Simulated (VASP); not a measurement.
Here is a VASP 6.6.1 calculation.

Contents of INCAR:

```
ALGO = Normal
EDIFF = 1E-6
EDIFFG = -0.01
ENCUT = 600
GGA = PS
IBRION = 2
ISIF = 4
ISMEAR = 0
KPAR = 4
LASPH = T
LCHARG = F
LREAL = F
LWAVE = F
NELM = 80
NSW = 50
PREC = Accurate
SIGMA = 0.02
```

The input KPOINTS:

```
k-points
0
Gamma
  12 12 1
```

File POSCAR:

```
MoS2
1.0
    3.1719575857      0.0000000000      0.0000000000
   -1.5859787929      2.7469958490      0.0000000000
    0.0000000000      0.0000000000     35.4120299836
Mo S
4 8
Direct
    0.6666666667      0.3333333333      0.9101604177
    0.6666666667      0.3333333333      0.2689579066
    0.3333333333      0.6666666667      0.7310420934
    0.3333333333      0.6666666667      0.0898395823
    0.3333333333      0.6666666667      0.9546050736
    0.3333333333      0.6666666667      0.3133692912
    0.6666666667      0.3333333333      0.7754940347
    0.6666666667      0.3333333333      0.1342851563
    0.3333333333      0.6666666667      0.8657148437
    0.3333333333      0.6666666667      0.2245059653
    0.6666666667      0.3333333333      0.6866307088
    0.6666666667      0.3333333333      0.0453949264
```

Potentials or basis: VASP PAW PBE potentials, release 64 (Mo_sv, S).

Command:

```sh
$ cat potpaw_PBE.64/Mo_sv/POTCAR potpaw_PBE.64/S/POTCAR > POTCAR
$ mpirun -np 4 vasp_std > vasp.out
```

Task: What does it give for the band gap on the k mesh?

Result: 1.26 eV (least direct gap 1.76 eV).

Final structure:
```
Mo S
1.0
     3.14413    0.00000    0.00000
    -1.57206    2.72290    0.00000
     0.00000    0.00000   36.04166
Mo S
4 8
Direct
  0.66667 0.33333 0.91017
  0.66667 0.33333 0.26892
  0.33333 0.66667 0.73108
  0.33333 0.66667 0.08983
  0.33333 0.66667 0.95342
  0.33333 0.66667 0.31214
  0.66667 0.33333 0.77432
  0.66667 0.33333 0.13308
  0.33333 0.66667 0.86692
  0.33333 0.66667 0.22568
  0.66667 0.33333 0.68786
  0.66667 0.33333 0.04658
```

Caveat: there is no dipole correction, which matters where the two faces differ; the relaxation moved the vacuum too, so the length across it says nothing of the material.

Cost: the PBEsol cell relaxation behind this (12 atoms in its input) took 36 min of wall time on 4 MPI ranks of virtual AMD Turin. The host was shared with other jobs, which can slow a run.
